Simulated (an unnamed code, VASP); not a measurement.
**Two plane-wave programs on TaTeS**

```
Ta S Te
1.0
     3.48590    0.00000    0.00000
    -1.74295    3.01888    0.00000
     0.00000    0.00000   32.00000
Ta S Te
1 1 1
Direct
  0.00000 0.00000 0.50550
  0.33333 0.66667 0.55001
  0.33333 0.66667 0.44449
```

Alike in both runs: task single point; functional r2SCAN; k mesh 15 × 15 × 1; occupations gaussian, width 0.1 eV; no spin polarisation.

```csv
,VASP,unnamed code
version,VASP 6.6.1,unnamed code
potentials or method,"VASP PAW PBE potentials, release 64 (Ta_pv, S, Te)","scalar-relativistic, plane waves, PAW"
plane-wave cutoff (eV),440,500
valence electrons in the cell,23,35
```

|  | VASP | unnamed code | unnamed code less VASP |
| --- | --- | --- | --- |
| gap on the k mesh at the Fermi level (eV) | none | none | - |
| rms of the force components (eV/Å) | 0.065 | 0.077 | +0.0123 |

VASP's potentials were made for PBE, not for r2SCAN. Atom by atom the forces differ by 0.012 eV/Å (rms over components). A gap of «none» marks a metal or a gap that the smearing closes. VASP's potentials hold 23 valence electrons a cell and the unnamed code's 35, so a difference there can come from the potentials and not from the codes.

Neither program's run includes spin-orbit coupling.
